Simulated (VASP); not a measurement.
# PdPtSe2 in VASP: a series of runs, part 2 of 2

VASP 6.6.1.

## 5. Single point, PBE

This run uses another cell than the first one, of 17.10 Å³/atom.

Contents of INCAR:

```
ALGO     = Normal         # electronic algorithm
EDIFF    = 1E-6           # SCF threshold, eV
ENCUT    = 500            # plane-wave cutoff, eV
GGA      = PE             # functional
GGA_COMPAT= F            
ISIF     = 2              # what is computed and relaxed
ISMEAR   = 0              # smearing method
LASPH    = T              # aspherical terms in the spheres
LCHARG   = F              # write CHGCAR
LREAL    = F              # projectors in reciprocal space
LWAVE    = F              # write WAVECAR
NBANDS   = 24             # bands
NELM     = 120            # most SCF steps
PREC     = Accurate       # precision mode
SIGMA    = 0.15           # smearing width, eV
```

Contents of KPOINTS:

```
k-points
0
Gamma
  4 4 2
```

Contents of POSCAR:

```
PdPtSe2
1.0
    3.3204254146      0.0000000000      0.0000000000
    0.0000000000      3.3204254146      0.0000000000
    0.0000000000      0.0000000000      6.2029697431
Pd Pt Se
1 1 2
Direct
    0.0000000000      0.0000000000      0.0000000000
    0.0000000000      0.0000000000      0.5000000000
    0.5000000000      0.5000000000      0.2539065385
    0.5000000000      0.5000000000      0.7460934615
```

Potentials or basis: VASP PAW PBE potentials, release 64 (Pd, Pt, Se).

The run is started by

```bash
$ cat potpaw_PBE.64/Pd/POTCAR potpaw_PBE.64/Pt/POTCAR potpaw_PBE.64/Se/POTCAR > POTCAR
$ mpirun -np 1 vasp_std > vasp.out
```

OUTCAR:

```text
EDIFF = 1E-6
   ENCUT = 500
   GGA = PE
   ISIF = 2
   ISMEAR = 0
   LASPH = T
   LREAL = F
   NELM = 120
   PREC = Accurate

 ion  position               nearest neighbor table
   1  0.000  0.000  0.000-   3 2.83   4 2.83   3 2.83   4 2.83   3 2.83   4 2.83   3 2.83   4 2.83
                             2 3.10   2 3.10
   2  0.000  0.000  0.500-   3 2.80   4 2.80   3 2.80   4 2.80   3 2.80   4 2.80   3 2.80   4 2.80
                             1 3.10   1 3.10
   3  0.500  0.500  0.254-   2 2.80   2 2.80   2 2.80   2 2.80   1 2.83   1 2.83   1 2.83   1 2.83

   4  0.500  0.500  0.746-   2 2.80   2 2.80   2 2.80   2 2.80   1 2.83   1 2.83   1 2.83   1 2.83

  LATTYP: Found a simple tetragonal cell.
 ALAT       =     3.3204254146
 C/A-ratio  =     1.8681250047

  Lattice vectors:

 A1 = (   3.3204254146,   0.0000000000,   0.0000000000)
 A2 = (   0.0000000000,   3.3204254146,   0.0000000000)
 A3 = (   0.0000000000,   0.0000000000,   6.2029697431)

Analysis of symmetry for initial positions (statically):
=====================================================================
 Subroutine PRICEL returns:
 Original cell was already a primitive cell.

 Routine SETGRP: Setting up the symmetry group for a
 simple tetragonal supercell.

 Subroutine GETGRP returns: Found 16 space group operations
 (whereof 16 operations were pure point group operations)
 out of a pool of 16 trial point group operations.

The static configuration has the point symmetry D_4h.

Analysis of symmetry for dynamics (positions and initial velocities):
=====================================================================
 Subroutine PRICEL returns:
 Original cell was already a primitive cell.

 Routine SETGRP: Setting up the symmetry group for a
 simple tetragonal supercell.

 Subroutine GETGRP returns: Found 16 space group operations
 (whereof 16 operations were pure point group operations)
 out of a pool of 16 trial point group operations.

The dynamic configuration has the point symmetry D_4h.

 Subroutine INISYM returns: Found 16 space group operations
 (whereof 16 operations are pure point group operations),
 and found     1 'primitive' translations

----------------------------------------------------------------------------------------

                                     Primitive cell

  volume of cell :      68.3891

  direct lattice vectors                    reciprocal lattice vectors
     3.320425415  0.000000000  0.000000000     0.301166229  0.000000000  0.000000000
     0.000000000  3.320425415  0.000000000     0.000000000  0.301166229  0.000000000
     0.000000000  0.000000000  6.202969743     0.000000000  0.000000000  0.161213103

  length of vectors
     3.320425415  3.320425415  6.202969743     0.301166229  0.301166229  0.161213103

  position of ions in fractional coordinates (direct lattice)
     0.000000000  0.000000000  0.000000000
     0.000000000  0.000000000  0.500000000
     0.500000000  0.500000000  0.253906538
     0.500000000  0.500000000  0.746093462

  ion indices of the primitive-cell ions
   primitive index   ion index
[... 28 lines left out ...]

 Found     12 irreducible k-points:

 Following reciprocal coordinates:
            Coordinates               Weight
  0.000000  0.000000  0.000000      1.000000
  0.250000  0.000000  0.000000      4.000000
  0.500000  0.000000  0.000000      2.000000
  0.250000  0.250000  0.000000      4.000000
  0.500000  0.250000  0.000000      4.000000
  0.500000  0.500000  0.000000      1.000000
  0.000000  0.000000  0.500000      1.000000
  0.250000  0.000000  0.500000      4.000000
  0.500000  0.000000  0.500000      2.000000
  0.250000  0.250000  0.500000      4.000000
  0.500000  0.250000  0.500000      4.000000
  0.500000  0.500000  0.500000      1.000000
   k-points           NKPTS =     12   k-points in BZ     NKDIM =     12   number of bands    NBANDS=     24
   number of dos      NEDOS =    301   number of ions     NIONS =      4
   total plane-waves  NPLWV =  27648
   dimension x,y,z NGX =    24 NGY =   24 NGZ =   48
   dimension x,y,z NGXF=    48 NGYF=   48 NGZF=   96
   ions per type =               1   1   2
   NGX,Y,Z   is equivalent  to a cutoff of  12.02, 12.02, 12.86 a.u.
   NGXF,Y,Z  is equivalent  to a cutoff of  24.03, 24.03, 25.73 a.u.
 SYSTEM =  unknown system
   PREC   = accura    normal or accurate (medium, high low for compatibility)
   ISTART =      0    job   : 0-new  1-cont  2-samecut
   ICHARG =      2    charge: 1-file 2-atom 10-const
   ISPIN  =      1    spin polarized calculation?
   LNONCOLLINEAR =      F non collinear calculations
   LSORBIT =      F    spin-orbit coupling
   LASPH  =      T    aspherical Exc in radial PAW
   ENCUT  =  500.0 eV  36.75 Ry    6.06 a.u.   6.05  6.05 11.31*2*pi/ulx,y,z
   NELM   =    120;   NELMIN=  2; NELMDL= -5     # of ELM steps
   EDIFF  = 0.1E-05   stopping-criterion for ELM
   LREAL  =      F    real-space projection
   EDIFFG = 0.1E-04   stopping-criterion for IOM
   NSW    =      0    number of steps for IOM
   IBRION =     -1    ionic relax: 0-MD 1-quasi-New 2-CG
   NFREE  =      0    steps in history (QN), initial steepest desc. (CG)
   ISIF   =      2    stress and relaxation
   ISYM   =      2    0-nonsym 1-usesym 2-fastsym
   POTIM  = 0.5000    time-step for ionic-motion
   TEBEG  =    0.0;   TEEND  =   0.0 temperature during run
   PSTRESS=    0.0 pullay stress
   NELECT =      32.0000    total number of electrons
   NUPDOWN=      -1.0000    fix difference up-down
   EMIN   =  10.00;   EMAX   =-10.00  energy-range for DOS
   EFERMI =   0.00;   METHOD = LEGACY
   ISMEAR =     0;   SIGMA  =   0.15  broadening in eV -4-tet -1-fermi 0-gaus
   EFERMI_NEDOS =   21; number of points for ismear=-14 and -15
   IALGO  =     38    algorithm
   IMIX   =      4    mixing-type and parameters
     AMIX     =   0.40;   BMIX     =  1.00
     AMIX_MAG =   1.60;   BMIX_MAG =  1.00
  volume/ion in A,a.u.               =      17.10       115.38
  Fermi-wavevector in a.u.,A,eV,Ry     =   1.270952  2.401751 21.977746  1.615319
  Thomas-Fermi vector in A             =   2.403911
   LORBIT       =      0    0 simple, 1 ext, 2 COOP (PROOUT), +10 PAW based schemes
   GGA     = PE    functional components
   LHFCALC =     F    Hartree Fock is set to
   AEXX    =    0.0000 exact exchange contribution
   IVDW    =     0    specifies the selected vdW correction
   LEPSILON=     F    determine dielectric tensor
   LRPA    =     F    only Hartree local field effects (RPA)
 non-spin polarized calculation
 Gauss-broadening in eV      SIGMA  =   0.15
  energy-cutoff  :      500.00
  volume of cell :       68.39
 maximum number of plane-waves:      1776
   NGX = 13   NGY = 13   NGZ = 23

 number of electron      32.0000006 magnetization

 Free energy of the ion-electron system (eV)
  ---------------------------------------------------
  ext. energy  EPLUGINS =         0.00000000
  ---------------------------------------------------
  free energy    TOTEN  =       -18.00954517 eV

  energy without entropy =      -17.98596680  energy(sigma->0) =      -17.99775599

 E-fermi :   8.5625     XC(G=0): -11.9428

 val. band max:        8.5441351624   @ k =   0.2500   0.2500   0.5000
 cond. band min:       8.6929584042   @ k =   0.2500   0.0000   0.0000
 fundamental gap:      0.1488232418
 Fermi energy:         8.5624793615

 k-point     1 :       0.0000    0.0000    0.0000
  band No.  band energies     occupation
      1      -7.2546      2.00000
      2      -5.5085      2.00000
      3       0.3313      2.00000
      4       4.2732      2.00000
      5       4.2732      2.00000
      6       4.2799      2.00000
[... 313 lines left out ...]
     23      15.0927      0.00000
     24      15.0927      0.00000

------------------------ aborting loop because EDIFF is reached ----------------------------------------

  FORCE on cell =-STRESS in cart. coord.  units (eV):
  Direction    XX          YY          ZZ          XY          YZ          ZX
  --------------------------------------------------------------------------------------
  -------------------------------------------------------------------------------------
  Total        0.0188064      0.0188064     -0.0091937      0.0000000      0.0000000      0.0000000
  in kB        0.4405841      0.4405841     -0.2153850      0.0000000      0.0000000      0.0000000
  external PRESSURE =       0.2219278 kB  Pullay stress =       0.0000000 kB

 VOLUME and BASIS-vectors are now :
 -----------------------------------------------------------------------------
  energy-cutoff  :      500.00
  volume of cell :       68.39
      direct lattice vectors                 reciprocal lattice vectors
     3.320425415  0.000000000  0.000000000     0.301166229  0.000000000  0.000000000
     0.000000000  3.320425415  0.000000000     0.000000000  0.301166229  0.000000000
     0.000000000  0.000000000  6.202969743     0.000000000  0.000000000  0.161213103

 POSITION                                       TOTAL-FORCE (eV/Angst)
 -----------------------------------------------------------------------------------
      0.00000      0.00000      0.00000         0.000000     -0.000000      0.000000
      0.00000      0.00000      3.10148         0.000000     -0.000000      0.000000
      1.66021      1.66021      1.57497        -0.000000      0.000000     -0.003236
      1.66021      1.66021      4.62800         0.000000     -0.000000      0.003236
 -----------------------------------------------------------------------------------
    total drift:                                0.000000      0.000000      0.000000

  FREE ENERGIE OF THE ION-ELECTRON SYSTEM (eV)
  ---------------------------------------------------
  free  energy   TOTEN  =       -18.0095451693 eV

  energy  without entropy=      -17.9859668019  energy(sigma->0) =      -17.99775599
```

It took 27 s on 1 thread of Intel Xeon 8259CL, shared host; peak memory 0.18 GiB.

What came out:

```yaml
Free_energy: -18.0095 eV
Pressure: 0.0 GPa
Largest_force: 0.003 eV/Å
Band_gap_on_the_k_mesh: zero (bands 16 and 17 overlap by 0.67 eV)
```

Forces in eV/Å, atoms in the order of the input:
```
Pd   0.000  0.000  0.000
Pt   0.000  0.000  0.000
Se   0.000  0.000 -0.003
Se   0.000  0.000  0.003
```

Caveat: the k points lie up to 0.51 Å⁻¹ apart, too coarse for converged energies and pressures of a metal; spin-orbit coupling is left out, which moves the levels of the heavy elements.

## 6. The runs side by side

| cell | k mesh | gap on the mesh (eV) | pressure (GPa) | largest force (eV/Å) |
| --- | --- | --- | --- | --- |
| a = 3.399, b = 4.478, c = 4.483 Å, 4 atoms, atomic positions A | 4 × 3 × 3 | none | 0.0 | 0.01 |
| a = 3.212, b = 3.212, c = 6.616 Å, 4 atoms, atomic positions B | 4 × 4 × 2 | none | 0.1 | 0.01 |
| a = 3.303, b = 3.303, c = 6.276 Å, 4 atoms, atomic positions C | 4 × 4 × 2 | none | -0.1 | - |
| a = 3.320, b = 3.320, c = 6.203 Å, 4 atoms, atomic positions D | 4 × 4 × 2 | none | 0.0 | - |

Alike in all rows: task single point; level PBE; potentials or basis VASP PAW PBE potentials, release 64 (Pd, Pt, Se); no spin polarisation; cutoff (eV) 500; smearing gaussian 0.15 eV.

Caveats: all runs use coarse meshes; spin-orbit coupling is left out, which moves the levels of the heavy elements.

Total energies depend on the potentials used, so only differences within one code and one set of settings carry meaning.

The gap in the log of VASP goes by the Fermi energy; the results here count the filled bands.